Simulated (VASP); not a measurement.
Crystal: MgBr2.

```
Mg Br
1.0
     1.86147    1.07472    6.63310
    -1.86147    1.07472    6.63310
     0.00000   -2.14944    6.63310
Mg Br
1 2
Cartesian
  0.0000 0.0000 -0.0001
  0.0000 0.0000 8.2956
  0.0000 0.0000 4.9707
```

Base run:

| Item | Value |
| --- | --- |
| Program | VASP 6.6.1 |
| Functional | r2SCAN |
| Potentials or basis | VASP PAW PBE potentials, release 64 (Mg, Br) |
| Cutoff | 520 eV |
| k mesh | 8 × 8 × 8 |
| Occupations | gaussian, width 0.01 eV |
| Spin | no spin polarisation |

Its results: band gap on the k mesh 4.24 eV (least direct gap 4.33 eV); pressure 0.5 GPa; largest force 0.056 eV/Å.

Q: The run is repeated on the same cell with these changes: functional from r2SCAN to PBE; occupations from gaussian, width 0.01 eV to fermi-dirac, width 0.02 eV. What comes out?

A: Band gap on the k mesh 3.49 eV (least direct gap 3.58 eV); pressure 1.5 GPa; largest force 0.029 eV/Å.

Caveats: the PAW data sets were made with another functional, which shifts forces and pressure a little (at least some runs).

A k mesh can miss the band edges.

Wall times with 3 atoms in the input: PBE single point, 2.3 min; r2SCAN single point, 9.6 min. They ran on one MPI rank of Intel Xeon Platinum 8488C (Sapphire Rapids). Launch command: `mpirun -np 1 vasp_std > vasp.out`. This isn't a like-for-like benchmark. The hosts were shared with other jobs.
